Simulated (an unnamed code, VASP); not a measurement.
**Se in VASP and in the unnamed code**

```xyz
4
Lattice="4.4756 0.0000 0.0000 -2.2378 3.8760 0.0000 0.0000 0.0000 7.9593" Properties=species:S:1:pos:R:3 pbc="T T T"
Se    0.0000    0.0000    1.9898
Se    0.0000    0.0000    5.9695
Se    0.0000    2.5840    5.9695
Se    2.2378    1.2920    1.9898
```

Alike in both runs: task relaxation of cell and atoms; functional PBE; k mesh 12 × 12 × 6; occupations gaussian, width 0.1 eV; no spin polarisation.

```csv
,VASP,unnamed code
version,VASP 6.6.1,unnamed code
potentials or method,"VASP PAW PBE potentials, release 64 (Se)","scalar-relativistic, plane waves, PAW"
plane-wave cutoff (eV),600,420
valence electrons in the cell,24,64
```

```tsv
	VASP	unnamed code	unnamed code less VASP
gap on the k mesh at the Fermi level, each at its own relaxed structure (eV)	none	none	-
relaxed volume (Å³/atom)	34.52	34.52	0.000
relaxed length of the cell vector where the two differ most in proportion (Å)	4.476	4.476	0.0000
```

A gap of «none» marks a metal or a gap that the smearing closes. VASP's potentials hold 24 valence electrons a cell and the unnamed code's 64, so a difference there can come from the potentials and not from the codes.

Noted on VASP's run: the relaxation stopped at its first step, so nothing moved.
